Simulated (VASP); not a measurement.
Set up this calculation in VASP 6.6.1, as the native input.

* Task: single point
* Functional: LDA
* Potentials or basis: VASP PAW LDA potentials, release 64 (Y_sv, Mg)
* Cutoff: 600 eV
* k mesh: 5 × 5 × 5
* Occupations: methfessel-paxton, width 0.1 eV
* Spin: no spin polarisation
* Dipole correction: no
* Further INCAR settings: ALGO = Normal; EDIFF = 1e-06; NBANDS = 16

The structure of YMg3 lies in POSCAR:

```
YMg3
1.0
    6.1886932657      0.0000000000      0.0000000000
    0.0000000000      6.1886932657      0.0000000000
    0.0000000000      0.0000000000      6.1886932657
Y Mg
1 3
Direct
    0.0000000000      0.0000000000      0.0000000000
    0.5000000000      0.0000000000      0.0000000000
    0.0000000000      0.0000000000      0.5000000000
    0.0000000000      0.5000000000      0.0000000000
```

These files were run (other wordings do the same):

INCAR

```
ALGO = Normal
EDIFF = 1E-6
ENCUT = 600
GGA_COMPAT = False
ISIF = 2
ISMEAR = 1
LASPH = True
LCHARG = True
LELF = True
LREAL = False
LVHAR = True
LWAVE = False
NBANDS = 16
NELM = 120
PREC = Accurate
SIGMA = 0.1
```

KPOINTS

```
k-points
0
Gamma
  5 5 5
```

Potentials or basis: VASP PAW LDA potentials, release 64 (Y_sv, Mg).

Run with:

```sh
$ cat potpaw_LDA.64/Y_sv/POTCAR potpaw_LDA.64/Mg/POTCAR > POTCAR
$ mpirun -np 1 vasp_std > vasp.out
```

It gave:

```yaml
Pressure: -0.1 GPa
Band_gap_on_the_k_mesh: zero (an odd number of electrons rules out a gap without spin polarisation)
```

Wall time 110 s on 1 thread of Intel(R) Xeon(R) Processor (Emerald Rapids), on a shared host, peak memory 0.3 GiB.
